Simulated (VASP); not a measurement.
Wanted: the native input for a VASP 6.6.1 run.

```
Task                   : single point
Functional             : PBEsol
Potentials or basis    : VASP PAW PBE potentials, release 64 (Sn_d, Te)
Cutoff                 : 520 eV
k mesh                 : 4 × 4 × 6
Occupations            : fermi-dirac, width 0.02 eV
Spin                   : no spin polarisation
Dipole correction      : no
Further INCAR settings : ALGO = Normal; EDIFF = 1e-06; NBANDS = 35
```

The structure of SnTe2 lies in POSCAR:

```
SnTe2
1.0
    6.8833666991      0.0000000000      0.0000000000
    0.0000000000      6.8833666991      0.0000000000
    0.0000000000      0.0000000000      4.3917843838
Sn Te
2 4
Direct
    0.0000000000      0.0000000000      0.0000000000
    0.5000000000      0.5000000000      0.5000000000
    0.3008077781      0.3008077781      0.0000000000
    0.1991922219      0.8008077781      0.5000000000
    0.8008077781      0.1991922219      0.5000000000
    0.6991922219      0.6991922219      0.0000000000
```

The input as run:

INCAR

```
SYSTEM = SnTe2
PREC = Accurate
ENCUT = 520
EDIFF = 1E-6
ISMEAR = -1
SIGMA = 0.02
LREAL = .False.
LASPH = .True.
NELM = 80
ALGO = Normal
ISIF = 2
LWAVE = .False.
LCHARG = .False.
GGA = PS
NBANDS = 35
```

KPOINTS

```
regular mesh
0
Gamma
  4 4 6
  0 0 0
```

Potentials or basis: VASP PAW PBE potentials, release 64 (Sn_d, Te).

The run is started by

```bash
$ cat potpaw_PBE.64/Sn_d/POTCAR potpaw_PBE.64/Te/POTCAR > POTCAR
$ mpirun -np 1 vasp_std > vasp.out
```

It gave:

* Pressure: 0.0 GPa
* Largest force: 0.007 eV/Å
* Band gap on the k mesh: zero (bands 26 and 27 overlap by 0.11 eV)

Caveat: the structure was generated, so it needn't be the stable form of SnTe2; semilocal functionals underestimate gaps, and a narrow one can read as zero; the PAW data sets were made with another functional, which shifts forces and pressure a little; spin-orbit coupling is left out, which moves the levels of the heavy elements.

Run time: 3.8 min on 1 thread of Oxide Virtual Turin-like Processor, with other jobs on the host, peak memory 0.36 GiB.
